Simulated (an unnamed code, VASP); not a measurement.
## One calculation of SnO2, two programs

Contents of POSCAR:

```
SnO2
1.0
    4.5701507755      0.0000000000      0.0000000000
    0.0000000000      4.5701507755      0.0000000000
    0.0000000000      0.0000000000      3.3039683021
Sn O
2 4
Direct
    0.0000000000      0.0000000000      0.0000000000
    0.5000000000      0.5000000000      0.5000000000
    0.3072751041      0.3072751041      0.0000000000
    0.1927248959      0.8072751041      0.5000000000
    0.8072751041      0.1927248959      0.5000000000
    0.6927248959      0.6927248959      0.0000000000
```

File INCAR.step1:

```
ALGO     = Normal         # electronic algorithm
EDIFF    = 1E-4           # SCF threshold, eV
ENCUT    = 520            # plane-wave cutoff, eV
GGA      = PE             # functional
GGA_COMPAT= F            
ISMEAR   = 0              # smearing method
KPAR     = 4            
LASPH    = T              # aspherical terms in the spheres
LCHARG   = F              # write CHGCAR
LNONCOLLINEAR= T              # non-collinear magnetism
LREAL    = F              # projectors in reciprocal space
LSORBIT  = T              # spin-orbit coupling
LWAVE    = T              # write WAVECAR
MAGMOM   = 0 0 0 0 0 0 0 0 0 0 0 0 0 0 0 0 0 0 # initial moments
NBANDS   = 68             # bands
NELM     = 150            # most SCF steps
PREC     = Accurate       # precision mode
SIGMA    = 0.01           # smearing width, eV
```

The input INCAR.step2:

```
ALGO     = Normal         # electronic algorithm
EDIFF    = 1E-6           # SCF threshold, eV
ENCUT    = 520            # plane-wave cutoff, eV
GGA_COMPAT= F            
ISIF     = 2              # what is computed and relaxed
ISMEAR   = 0              # smearing method
ISTART   = 1            
KPAR     = 4            
LASPH    = T              # aspherical terms in the spheres
LCHARG   = F              # write CHGCAR
LMIXTAU  = T            
LNONCOLLINEAR= T              # non-collinear magnetism
LORBIT   = 11             # projections on sites
LORBMOM  = T            
LREAL    = F              # projectors in reciprocal space
LSORBIT  = T              # spin-orbit coupling
LWAVE    = F              # write WAVECAR
MAGMOM   = 0 0 0 0 0 0 0 0 0 0 0 0 0 0 0 0 0 0 # initial moments
METAGGA  = R2SCAN         # meta-GGA
NBANDS   = 68             # bands
NELM     = 150            # most SCF steps
PREC     = Accurate       # precision mode
SIGMA    = 0.01           # smearing width, eV
```

Contents of KPOINTS:

```
k-points
0
Gamma
  6 6 8
```

Input for the unnamed code:

```yaml
crystal:
  lattice:
    - [4.5701507755, 0.0, 0.0]
    - [0.0, 4.5701507755, 0.0]
    - [0.0, 0.0, 3.3039683021]
  atoms:
    - { symbol: Sn, position: [0.0, 0.0, 0.0] }
    - { symbol: Sn, position: [0.5, 0.5, 0.5] }
    - { symbol: O, position: [0.3072751041, 0.3072751041, 0.0] }
    - { symbol: O, position: [0.1927248959, 0.8072751041, 0.5] }
    - { symbol: O, position: [0.8072751041, 0.1927248959, 0.5] }
    - { symbol: O, position: [0.6927248959, 0.6927248959, 0.0] }
kpoints:
  mp_grid: { grid: [6, 6, 8] }
  band_path:
    path:
      - [0.0, 0.0, 0.0]
      - [0.0, 0.5, 0.0]
      - [0.5, 0.5, 0.0]
      - [0.0, 0.0, 0.5]
      - [0.0, 0.5, 0.5]
      - [0.5, 0.5, 0.5]
    npoints: 1
hamiltonian:
  xc: r2scan
scf:
  occupations: { method: fixed }
  n_extra_bands: 10
magnetization:
  noncollinear: true
  spin_orbit: true
output:
  forces: true
  stress: true
  eigenvalues: true
```

Change from the starting cell: epitaxial_xy strain -4.0%.

Alike in both runs: task single point; functional r2SCAN; k mesh 6 × 6 × 8; non-collinear spin, spin-orbit coupling.

|  | VASP | unnamed code |
| --- | --- | --- |
| version | VASP 6.6.1 | unnamed code |
| potentials or method | VASP PAW PBE potentials, release 64 (Sn_d, O) | plane waves, PAW |
| plane-wave cutoff (eV) | 520 | 500 |
| occupations | gaussian, width 0.01 eV | fixed |
| valence electrons in the cell | 52 | 52 |

VASP gave:

```
pressure (GPa)                                                : 10.9
traceless stress, the component that is largest in VASP (GPa) : -9.51
rms of the force components (eV/Å)                            : 0.006
```

**Question.** Estimate the unnamed code's values.

**Answer.** Pressure (GPa): 9.6; traceless stress, the component that is largest in VASP (GPa): -9.58; rms of the force components (eV/Å): 0.000.

VASP's potentials were made for PBE, not for r2SCAN. Atom by atom the forces differ by 0.007 eV/Å (rms over components).

Cost of the runs:

|  | unnamed code | VASP |
| --- | --- | --- |
| wall time | 11 s | not given |
| run on | 2 threads | 4 cores (one MPI rank each) |
| processor | AMD EPYC 7R13 (Zen 3) | virtual AMD Turin |
| GPUs | 1 NVIDIA H100 GPU | none |
| launch command | not recorded | `mpirun -np 4 vasp_ncl > vasp.out` |

Each time is that of a single run on a host shared with other jobs, which can slow it. A time includes anything else that the run computed. The unnamed code was a development build. These times show the scale of the cost.
